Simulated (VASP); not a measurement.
Wanted: the native input for a VASP 6.6.1 run.

```yaml
Task: single point
Functional: PBE
Potentials_or_basis: VASP PAW PBE potentials, release 64 (Zn, Sn_d, P)
Cutoff: 500 eV
k_mesh: 6 × 6 × 4
Occupations: fermi-dirac, width 0.02 eV
Spin: no spin polarisation
Dipole_correction: no
Further_INCAR_settings: ALGO = Normal; EDIFF = 1e-06; NBANDS = 26
```

The structure of ZnSnP2 lies in POSCAR:

```
ZnSnP2
1.0
    4.0052248108      0.0861123334      0.0000000000
    0.0861123334      4.0052248108      0.0000000000
    0.0000000000      0.0000000000      5.6299616826
Zn Sn P
1 1 2
Direct
    0.0000000000      0.0000000000      0.0000000000
    0.5000000000      0.5000000000      0.5000000000
    0.0000000000      0.5000000000      0.2269203651
    0.5000000000      0.0000000000      0.7730796349
```

This cell differs from its parent crystal: shear xy strain +4.3%.

These files were run (other wordings do the same):

INCAR

```
SYSTEM = ZnSnP2
PREC = Accurate ; ENCUT = 500
EDIFF = 1E-6 ; ISMEAR = -1
SIGMA = 0.02 ; LREAL = .FALSE.
LASPH = .TRUE. ; NELM = 120
ALGO = Normal ; ISIF = 2
LWAVE = .FALSE. ; LCHARG = .FALSE.
GGA = PE ; NBANDS = 26
GGA_COMPAT = .FALSE.
```

KPOINTS

```
Automatic mesh
0
G
  6 6 4
  0 0 0
```

Potentials or basis: VASP PAW PBE potentials, release 64 (Zn, Sn_d, P).

Run with:

```bash
$ cat potpaw_PBE.64/Zn/POTCAR potpaw_PBE.64/Sn_d/POTCAR potpaw_PBE.64/P/POTCAR > POTCAR
$ mpirun -np 1 vasp_std > vasp.out
```

It gave:

```
Pressure               : 2.0 GPa
Largest force          : 0.071 eV/Å
Band gap on the k mesh : 0.45 eV (least direct gap 0.47 eV)
```

Caveat: the cell differs from its parent crystal (shear xy strain +4.3%); semilocal functionals underestimate gaps, and a narrow one can read as zero; spin-orbit coupling is left out, which moves the levels of the heavy elements.

Run time: 80 s on 1 thread of Intel Xeon 8259CL, on a shared host, peak memory 0.23 GiB.
